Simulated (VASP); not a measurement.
# MgO (Fm-3m) in VASP: single point with PBE

Aim: the single point of MgO with PBE.

Everything below comes from runs of VASP 6.6.1. Logs are shortened: lines on timing, memory, paths and dates and some standing lists are left out, and cuts for length are marked.

**What was measured.**

From “Electronic structure of alkaline earth and post-transition metal oxides”, 2009, arxiv:0908.1581, for a bulk crystal of MgO: band gap 7.83 eV.

How close the calculation comes is told below.

## 1. The cell of the first run

The structure is cubic, space group Fm-3m (No. 225). The conventional cell has a = 4.254 Å, b = 4.254 Å, c = 4.254 Å, α = 90.00°, β = 90.00°, γ = 90.00°. Mg (site symmetry m-3m) has 6 O at 2.13 Å within 2.8 Å. O (site symmetry m-3m) has 6 Mg at 2.13 Å within 2.8 Å.

## 2. Single point, PBE

The input, INCAR:

```
ALGO = Normal
EDIFF = 1E-6
ENCUT = 840
GGA = PE
GGA_COMPAT = F
ISIF = 2
ISMEAR = 0
LASPH = T
LCHARG = F
LREAL = F
LWAVE = F
NBANDS = 15
NELM = 120
PREC = Accurate
SIGMA = 0.02
```

The input, KPOINTS:

```
k-points
0
Gamma
  10 10 10
```

The input, POSCAR:

```
MgO
1.0
    0.0000000000      2.1268316263      2.1268316263
    2.1268316263      0.0000000000      2.1268316263
    2.1268316263      2.1268316263      0.0000000000
Mg O
1 1
Direct
    0.0000000000      0.0000000000      0.0000000000
    0.5000000000      0.5000000000      0.5000000000
```

Potentials or basis: VASP PAW PBE potentials, release 64 (Mg_sv, O).

Run with:

```console
$ cat potpaw_PBE.64/Mg_sv/POTCAR potpaw_PBE.64/O/POTCAR > POTCAR
$ mpirun -np 1 vasp_std > vasp.out
```

OUTCAR:

```text
EDIFF = 1E-6
   ENCUT = 840
   GGA = PE
   ISIF = 2
   ISMEAR = 0
   LASPH = T
   LREAL = F
   NELM = 120
   PREC = Accurate

 ion  position               nearest neighbor table
   1  0.000  0.000  0.000-   2 2.13   2 2.13   2 2.13   2 2.13   2 2.13   2 2.13
   2  0.500  0.500  0.500-   1 2.13   1 2.13   1 2.13   1 2.13   1 2.13   1 2.13

  LATTYP: Found a face centered cubic cell.
 ALAT       =     4.2536632526

  Lattice vectors:

 A1 = (   0.0000000000,   2.1268316263,   2.1268316263)
 A2 = (   2.1268316263,   0.0000000000,   2.1268316263)
 A3 = (   2.1268316263,   2.1268316263,   0.0000000000)

Analysis of symmetry for initial positions (statically):
=====================================================================
 Subroutine PRICEL returns:
 Original cell was already a primitive cell.

 Routine SETGRP: Setting up the symmetry group for a
 face centered cubic supercell.

 Subroutine GETGRP returns: Found 48 space group operations
 (whereof 48 operations were pure point group operations)
 out of a pool of 48 trial point group operations.

The static configuration has the point symmetry O_h .

Analysis of symmetry for dynamics (positions and initial velocities):
=====================================================================
 Subroutine PRICEL returns:
 Original cell was already a primitive cell.

 Routine SETGRP: Setting up the symmetry group for a
 face centered cubic supercell.

 Subroutine GETGRP returns: Found 48 space group operations
 (whereof 48 operations were pure point group operations)
 out of a pool of 48 trial point group operations.

The dynamic configuration has the point symmetry O_h .

 Subroutine INISYM returns: Found 48 space group operations
 (whereof 48 operations are pure point group operations),
 and found     1 'primitive' translations

----------------------------------------------------------------------------------------

                                     Primitive cell

  volume of cell :      19.2411

  direct lattice vectors                    reciprocal lattice vectors
     0.000000000  2.126831626  2.126831626    -0.235091482  0.235091482  0.235091482
     2.126831626  0.000000000  2.126831626     0.235091482 -0.235091482  0.235091482
     2.126831626  2.126831626  0.000000000     0.235091482  0.235091482 -0.235091482

  length of vectors
     3.007794131  3.007794131  3.007794131     0.407190392  0.407190392  0.407190392

  position of ions in fractional coordinates (direct lattice)
     0.000000000  0.000000000  0.000000000
     0.500000000  0.500000000  0.500000000

  ion indices of the primitive-cell ions
   primitive index   ion index
                 1           1
                 2           2

----------------------------------------------------------------------------------------

 KPOINTS: k-points

Automatic generation of k-mesh.
 Grid dimensions read from file:
 generate k-points for:   10   10   10

 Generating k-lattice:

  Cartesian coordinates                     Fractional coordinates (reciprocal lattice)
    -0.023509148  0.023509148  0.023509148     0.100000000  0.000000000  0.000000000
     0.023509148 -0.023509148  0.023509148     0.000000000  0.100000000  0.000000000
     0.023509148  0.023509148 -0.023509148     0.000000000  0.000000000  0.100000000

  Length of vectors
     0.040719039  0.040719039  0.040719039

  Shift w.r.t. Gamma in fractional coordinates (k-lattice)
     0.000000000  0.000000000  0.000000000

 Subroutine IBZKPT returns following result:
 ===========================================

 Found     47 irreducible k-points:

 Following reciprocal coordinates:
            Coordinates               Weight
  0.000000  0.000000  0.000000      1.000000
  0.100000  0.000000  0.000000      8.000000
  0.200000  0.000000  0.000000      8.000000
  0.300000  0.000000  0.000000      8.000000
  0.400000  0.000000  0.000000      8.000000
  0.500000  0.000000  0.000000      4.000000
[... 16 lines left out ...]
  0.300000  0.300000  0.000000      6.000000
  0.400000  0.300000  0.000000     24.000000
 [... further k-points ...]
   k-points           NKPTS =     47   k-points in BZ     NKDIM =     47   number of bands    NBANDS=     15
   number of dos      NEDOS =    301   number of ions     NIONS =      2
   total plane-waves  NPLWV =  21952
   dimension x,y,z NGX =    28 NGY =   28 NGZ =   28
   dimension x,y,z NGXF=    56 NGYF=   56 NGZF=   56
   ions per type =               1   1
   NGX,Y,Z   is equivalent  to a cutoff of  15.48, 15.48, 15.48 a.u.
   NGXF,Y,Z  is equivalent  to a cutoff of  30.95, 30.95, 30.95 a.u.
 SYSTEM =  unknown system
   PREC   = accura    normal or accurate (medium, high low for compatibility)
   ISTART =      0    job   : 0-new  1-cont  2-samecut
   ICHARG =      2    charge: 1-file 2-atom 10-const
   ISPIN  =      1    spin polarized calculation?
   LNONCOLLINEAR =      F non collinear calculations
   LSORBIT =      F    spin-orbit coupling
   LASPH  =      T    aspherical Exc in radial PAW
   ENCUT  =  840.0 eV  61.74 Ry    7.86 a.u.   7.11  7.11  7.11*2*pi/ulx,y,z
   NELM   =    120;   NELMIN=  2; NELMDL= -5     # of ELM steps
   EDIFF  = 0.1E-05   stopping-criterion for ELM
   LREAL  =      F    real-space projection
[... 7 lines left out ...]
   TEBEG  =    0.0;   TEEND  =   0.0 temperature during run
   PSTRESS=    0.0 pullay stress
   NELECT =      16.0000    total number of electrons
   NUPDOWN=      -1.0000    fix difference up-down
   EMIN   =  10.00;   EMAX   =-10.00  energy-range for DOS
   EFERMI =   0.00;   METHOD = LEGACY
   ISMEAR =     0;   SIGMA  =   0.02  broadening in eV -4-tet -1-fermi 0-gaus
   EFERMI_NEDOS =   21; number of points for ismear=-14 and -15
   IALGO  =     38    algorithm
   IMIX   =      4    mixing-type and parameters
     AMIX     =   0.40;   BMIX     =  1.00
     AMIX_MAG =   1.60;   BMIX_MAG =  1.00
  volume/ion in A,a.u.               =       9.62        64.92
  Fermi-wavevector in a.u.,A,eV,Ry     =   1.539472  2.909180 32.245443  2.369973
  Thomas-Fermi vector in A             =   2.645695
   LORBIT       =      0    0 simple, 1 ext, 2 COOP (PROOUT), +10 PAW based schemes
   GGA     = PE    functional components
   LHFCALC =     F    Hartree Fock is set to
   AEXX    =    0.0000 exact exchange contribution
   IVDW    =     0    specifies the selected vdW correction
   LEPSILON=     F    determine dielectric tensor
   LRPA    =     F    only Hartree local field effects (RPA)
 non-spin polarized calculation
 Gauss-broadening in eV      SIGMA  =   0.02
  energy-cutoff  :      840.00
  volume of cell :       19.24
 maximum number of plane-waves:      1090
   NGX = 15   NGY = 15   NGZ = 15

 number of electron      15.9999997 magnetization

 Free energy of the ion-electron system (eV)
  ---------------------------------------------------
  ext. energy  EPLUGINS =         0.00000000
  ---------------------------------------------------
  free energy    TOTEN  =       -11.88479997 eV

  energy without entropy =      -11.88479997  energy(sigma->0) =      -11.88479997

 E-fermi :   2.8842     XC(G=0): -11.2436

 val. band max:        2.7069128974   @ k =   0.0000   0.0000   0.0000
 cond. band min:       7.1658044858   @ k =   0.0000   0.0000   0.0000
 fundamental gap:      4.4588915884
 Fermi energy:         2.8842392584

 k-point     1 :       0.0000    0.0000    0.0000
  band No.  band energies     occupation
      1     -69.6646      2.00000
      2     -36.3928      2.00000
      3     -36.3928      2.00000
      4     -36.3928      2.00000
      5     -14.3943      2.00000
      6       2.7069      2.00000
      7       2.7069      2.00000
      8       2.7069      2.00000
      9       7.1658      0.00000
     10      18.3449      0.00000
     11      18.3449      0.00000
     12      18.3449      0.00000
     13      22.1806      0.00000
     14      23.9284      0.00000
     15      23.9284      0.00000

 k-point     2 :       0.1000    0.0000    0.0000
  band No.  band energies     occupation
      1     -69.6638      2.00000
      2     -36.4001      2.00000
      3     -36.3935      2.00000
      4     -36.3935      2.00000
      5     -14.2914      2.00000
      6       2.0622      2.00000
      7       2.6427      2.00000
      8       2.6427      2.00000
      9       7.7969      0.00000
     10      17.1036      0.00000
     11      18.5741      0.00000
     12      18.5741      0.00000
     13      23.1680      0.00000
     14      23.1680      0.00000
     15      23.7856      0.00000

 k-point     3 :       0.2000    0.0000    0.0000
  band No.  band energies     occupation
      1     -69.6620      2.00000
      2     -36.4194      2.00000
      3     -36.3955      2.00000
      4     -36.3955      2.00000
      5     -14.0093      2.00000
      6       0.7726      2.00000
      7       2.4796      2.00000
      8       2.4796      2.00000
      9       8.9949      0.00000
     10      15.5835      0.00000
     11      19.0234      0.00000
     12      19.0234      0.00000
     13      22.4709      0.00000
     14      22.4709      0.00000
     15      24.5478      0.00000
[... 343 lines left out ...]
 k-point    23 :       0.3000    0.3000    0.0000
  band No.  band energies     occupation
      1     -69.6579      2.00000
      2     -36.4373      2.00000
      3     -36.4095      2.00000
      4     -36.4095      2.00000
      5     -13.4503      2.00000
      6      -0.3573      2.00000
      7       1.8049      2.00000
      8       1.8049      2.00000
      9      11.2665      0.00000
     10      13.0827      0.00000
     11      16.8411      0.00000
     12      20.3023      0.00000
     13      20.3023      0.00000
     14      26.5282      0.00000
     15      29.5111      0.00000

 k-point    24 :       0.4000    0.3000    0.0000
  band No.  band energies     occupation
      1     -69.6565      2.00000
      2     -36.4468      2.00000
      3     -36.4145      2.00000
      4     -36.4123      2.00000
      5     -13.2202      2.00000
      6      -0.7580      2.00000
      7       1.4527      2.00000
      8       1.6631      2.00000
      9      12.0083      0.00000
     10      12.7964      0.00000
     11      16.0201      0.00000
     12      20.5191      0.00000
     13      20.7193      0.00000
     14      27.2389      0.00000
     15      29.1177      0.00000

 [... further k-points ...]

------------------------ aborting loop because EDIFF is reached ----------------------------------------

  FORCE on cell =-STRESS in cart. coord.  units (eV):
  Direction    XX          YY          ZZ          XY          YZ          ZX
  --------------------------------------------------------------------------------------
  -------------------------------------------------------------------------------------
  Total        0.0065996      0.0065996      0.0065996     -0.0000000      0.0000000      0.0000000
  in kB        0.5495398      0.5495398      0.5495398     -0.0000000      0.0000000      0.0000000
  external PRESSURE =       0.5495398 kB  Pullay stress =       0.0000000 kB

 VOLUME and BASIS-vectors are now :
 -----------------------------------------------------------------------------
  energy-cutoff  :      840.00
  volume of cell :       19.24
      direct lattice vectors                 reciprocal lattice vectors
     0.000000000  2.126831626  2.126831626    -0.235091482  0.235091482  0.235091482
     2.126831626  0.000000000  2.126831626     0.235091482 -0.235091482  0.235091482
     2.126831626  2.126831626  0.000000000     0.235091482  0.235091482 -0.235091482

 POSITION                                       TOTAL-FORCE (eV/Angst)
 -----------------------------------------------------------------------------------
      0.00000      0.00000      0.00000        -0.000000      0.000000      0.000000
      2.12683      2.12683      2.12683         0.000000     -0.000000     -0.000000
 -----------------------------------------------------------------------------------
    total drift:                                0.000000      0.000000      0.000000

  FREE ENERGIE OF THE ION-ELECTRON SYSTEM (eV)
  ---------------------------------------------------
  free  energy   TOTEN  =       -11.8847999693 eV

  energy  without entropy=      -11.8847999693  energy(sigma->0) =      -11.88479997
```

Run time: 24 s. Hardware: 1 thread of Intel Xeon Platinum 8259CL at 2.50GHz (Skylake/Cascade Lake), shared host; peak memory 0.16 GiB.

Results:

```
Free energy            : -11.8848 eV
Pressure               : 0.1 GPa
Band gap on the k mesh : 4.46 eV
```

## 3. Comparison with measurements

Step 2. A measured gap of MgO is 7.83 eV (quoted in “Electronic structure of alkaline earth and post-transition metal oxides”, 2009, arxiv:0908.1581); the calculated 4.46 eV misses it by -3.37 eV. The value is that of PBE, without temperature or zero-point motion. Semilocal functionals fall short of measured gaps as a rule.
